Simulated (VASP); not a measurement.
Input of a VASP 6.6.1 run:

File INCAR:

```
  PREC = Accurate
  ENCUT = 600
  EDIFF = 1E-8
  ISMEAR = -1
  SIGMA = 0.15
  LREAL = False
  LASPH = True
  NELM = 60
  ALGO = Normal
  ISIF = 3
  LWAVE = False
  LCHARG = False
  NBANDS = 28
  IBRION = 6
  NFREE = 2
  POTIM = 0.015
  NSW = 1
  KPAR = 4
```

The input KPOINTS:

```
Automatic mesh
0
Gamma
  12 12 12
```

POSCAR

```
TiCo3
1.0
    3.4942213289      0.0000000000      0.0000000000
    0.0000000000      3.4942213289      0.0000000000
    0.0000000000      0.0000000000      3.4942213289
Ti Co
1 3
Direct
    0.0000000000      0.0000000000      0.0000000000
    0.0000000000      0.5000000000      0.5000000000
    0.5000000000      0.0000000000      0.5000000000
    0.5000000000      0.5000000000      0.0000000000
```

Potentials or basis: VASP PAW LDA potentials, release 64 (Ti_sv, Co).

Launch:

```sh
$ cat potpaw_LDA.64/Ti_sv/POTCAR potpaw_LDA.64/Co/POTCAR > POTCAR
$ mpirun -np 4 vasp_std > vasp.out
```

(1) Estimate the elastic constants C11, C12, C44.

(2) Predict the Voigt bulk modulus.

(3) Estimate the highest phonon frequency at Γ.

Answers

(1) 351, 205, 166 GPa.

(2) 254 GPa.

(3) 298 cm⁻¹.

Caveat: the run has no spin polarisation.

Cost: the LDA elastic-constant run behind this (4 atoms in its input) took 55 min of wall time on 4 MPI ranks of virtual AMD Turin. The host was shared with other jobs.
